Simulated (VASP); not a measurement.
**Zn27SeS26 (a cell with a defect): single point with PBE**

The system is Zn27SeS26 (a cell with a defect).

```
Zn Se S
1.0
     0.00000    8.12175    8.12175
     8.12175    0.00000    8.12175
     8.12175    8.12175    0.00000
Zn Se S
27 1 26
Direct
  0.99705 0.99705 0.99705
  0.99705 0.99705 0.34219
  0.99988 0.99988 0.66678
  0.99705 0.34219 0.99705
  0.99976 0.33349 0.33349
  0.99976 0.33349 0.66658
  0.99988 0.66678 0.99988
  0.99976 0.66658 0.33349
  0.99988 0.66678 0.66678
  0.34219 0.99705 0.99705
  0.33349 0.99976 0.33349
  0.33349 0.99976 0.66658
  0.33349 0.33349 0.99976
  0.33333 0.33333 0.33333
  0.33349 0.33349 0.66658
  0.33349 0.66658 0.99976
  0.33349 0.66658 0.33349
  0.33324 0.66670 0.66670
  0.66678 0.99988 0.99988
  0.66658 0.99976 0.33349
  0.66678 0.99988 0.66678
  0.66658 0.33349 0.99976
  0.66658 0.33349 0.33349
  0.66670 0.33324 0.66670
  0.66678 0.66678 0.99988
  0.66670 0.66670 0.33324
  0.66670 0.66670 0.66670
  0.08333 0.08333 0.08333
  0.08358 0.08358 0.41789
  0.08358 0.08358 0.74828
  0.08358 0.41789 0.08358
  0.08338 0.41665 0.41665
  0.08358 0.41789 0.74828
  0.08358 0.74828 0.08358
  0.08358 0.74828 0.41789
  0.08328 0.75002 0.75002
  0.41789 0.08358 0.08358
  0.41665 0.08338 0.41665
  0.41789 0.08358 0.74828
  0.41665 0.41665 0.08338
  0.41665 0.41665 0.41665
  0.41674 0.41674 0.74993
  0.41789 0.74828 0.08358
  0.41674 0.74993 0.41674
  0.41674 0.74993 0.74993
  0.74828 0.08358 0.08358
  0.74828 0.08358 0.41789
  0.75002 0.08328 0.75002
  0.74828 0.41789 0.08358
  0.74993 0.41674 0.41674
  0.74993 0.41674 0.74993
  0.75002 0.75002 0.08328
  0.74993 0.74993 0.41674
  0.75002 0.75002 0.75002
```

```yaml
Program: VASP 6.6.1
Task: single point
Functional: PBE
Potentials_or_basis: VASP PAW PBE potentials, release 64 (Zn, Se, S)
Cutoff: 520 eV
k_mesh: 3 × 3 × 3
Occupations: fermi-dirac, width 0.01 eV
Spin: no spin polarisation
```

```
Pressure               : 1.7 GPa
Largest force          : 0.014 eV/Å
Band gap on the k mesh : 2.06 eV
```

Forces in eV/Å, atoms in the order of the input:
```
Zn  -0.008 -0.008 -0.008
Zn   0.008  0.008 -0.008
Zn   0.000  0.000  0.001
Zn   0.008 -0.008  0.008
Zn   0.001  0.000  0.000
Zn   0.000 -0.001  0.000
Zn   0.000  0.001  0.000
Zn   0.000  0.000 -0.001
Zn  -0.001  0.000  0.000
Zn  -0.008  0.008  0.008
Zn   0.000  0.001  0.000
Zn  -0.001  0.000  0.000
Zn   0.000  0.000  0.001
Zn   0.000  0.000  0.000
Zn   0.000  0.000  0.001
Zn  -0.001  0.000  0.000
Zn   0.000  0.001  0.000
Zn   0.001 -0.001 -0.001
Zn   0.001  0.000  0.000
Zn   0.000  0.000 -0.001
Zn   0.000 -0.001  0.000
Zn   0.000 -0.001  0.000
Zn   0.001  0.000  0.000
Zn  -0.001  0.001 -0.001
Zn   0.000  0.000 -0.001
Zn  -0.001 -0.001  0.001
Zn   0.001  0.001  0.001
Se   0.000  0.000  0.000
S   -0.003 -0.003 -0.002
S    0.003  0.003 -0.002
S   -0.003 -0.002 -0.003
S    0.001 -0.001 -0.001
S    0.002  0.003 -0.003
S    0.003 -0.002  0.003
S    0.002 -0.003  0.003
S    0.001 -0.001 -0.001
S   -0.002 -0.003 -0.003
S   -0.001  0.001 -0.001
S    0.003  0.002 -0.003
S   -0.001 -0.001  0.001
S    0.001  0.001  0.001
S    0.000  0.000 -0.003
S    0.003 -0.003  0.002
S    0.000 -0.003  0.000
S    0.003  0.000  0.000
S   -0.002  0.003  0.003
S   -0.003  0.002  0.003
S   -0.001  0.001 -0.001
S   -0.003  0.003  0.002
S   -0.003  0.000  0.000
S    0.000  0.003  0.000
S   -0.001 -0.001  0.001
S    0.000  0.000  0.003
S    0.001  0.001  0.001
```

Levels at points of the mesh, in eV from the valence-band top:
```
           k point  band 241  band 242  band 243  band 244  band 245  band 246
(0.00, 0.00, 0.00)      0.00      0.00      0.00      2.06      3.37      3.37
```

Run time: 7.2 min on 1 × NVIDIA H100 80GB with 1 thread of AMD EPYC 7R13 Processor (Zen 3), on a shared host, peak memory 2.4 GiB.
